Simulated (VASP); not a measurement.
Wanted: the native input for a VASP 6.6.1 run.

- Task: single point
- Functional: PBE
- Potentials or basis: VASP PAW PBE potentials, release 64 (Hf_pv, Si)
- Cutoff: 500 eV
- k mesh: 6 × 6 × 6
- Occupations: gaussian, width 0.05 eV
- Spin: no spin polarisation
- Dipole correction: no
- Further INCAR settings: ALGO = Normal; EDIFF = 1e-06; NBANDS = 14

The structure of HfSi lies in POSCAR:

```
HfSi
1.0
    3.2847276007      0.0000000000      0.0000000000
    0.0000000000      3.2847276007      0.0000000000
    0.0000000000      0.0000000000      3.2847276007
Hf Si
1 1
Direct
    0.0000000000      0.0000000000      0.0000000000
    0.5000000000      0.5000000000      0.5000000000
```

The input as run:

INCAR

```
SYSTEM = HfSi
PREC = Accurate ; ENCUT = 500
EDIFF = 1E-6 ; ISMEAR = 0
SIGMA = 0.05 ; LREAL = .False.
LASPH = .True. ; NELM = 120
ALGO = Normal ; ISIF = 2
LWAVE = .False. ; LCHARG = .False.
GGA = PE ; NBANDS = 14
GGA_COMPAT = .False.
```

KPOINTS

```
Automatic mesh
0
Gamma
  6 6 6
  0 0 0
```

Potentials or basis: VASP PAW PBE potentials, release 64 (Hf_pv, Si).

The run is started by

```bash
$ cat potpaw_PBE.64/Hf_pv/POTCAR potpaw_PBE.64/Si/POTCAR > POTCAR
$ mpirun -np 1 vasp_std > vasp.out
```

It gave:

- Pressure: -0.5 GPa
- Band gap on the k mesh: zero (bands 7 and 8 overlap by 2.36 eV)

Caveat: spin-orbit coupling is left out, which moves the levels of the heavy elements.

Run time: 7.3 s on 1 thread of Intel Xeon 8481C (shared host), peak memory 0.14 GiB.
